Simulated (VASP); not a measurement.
SbPt, 2 atoms in the cell. The structure is cubic, space group Fm-3m (No. 225). Conventional cell: a = 5.549 Å, b = 5.549 Å, c = 5.549 Å, α = 90.00°, β = 90.00°, γ = 90.00°. Pt (site symmetry m-3m) has 6 Sb at 2.77 Å within 3.7 Å. Sb (site symmetry m-3m) has 6 Pt at 2.77 Å within 3.7 Å. 

```yaml
Program: VASP 6.6.1
Task: single point
Functional: LDA
Potentials_or_basis: VASP PAW LDA potentials, release 64 (Pt, Sb)
Cutoff: 500 eV
k_mesh: 12 × 12 × 12
Occupations: gaussian, width 0.05 eV
Spin: no spin polarisation
Dipole_correction: no
Further_INCAR_settings: ALGO = Normal; EDIFF = 1e-06; NBANDS = 14
```

Potentials or basis: VASP PAW LDA potentials, release 64 (Pt, Sb).

The run is started by

```console
$ cat potpaw_LDA.64/Pt/POTCAR potpaw_LDA.64/Sb/POTCAR > POTCAR
$ mpirun -np 1 vasp_std > vasp.out
```

Hardware: 1 thread of Intel Xeon 8259CL, on a shared host.

Problem. How long does it take, and how much memory?

Solution. Run time: 64 s on 1 thread of Intel Xeon 8259CL (shared host), peak memory 0.18 GiB. Counts: scf iterations 12, k points 72.
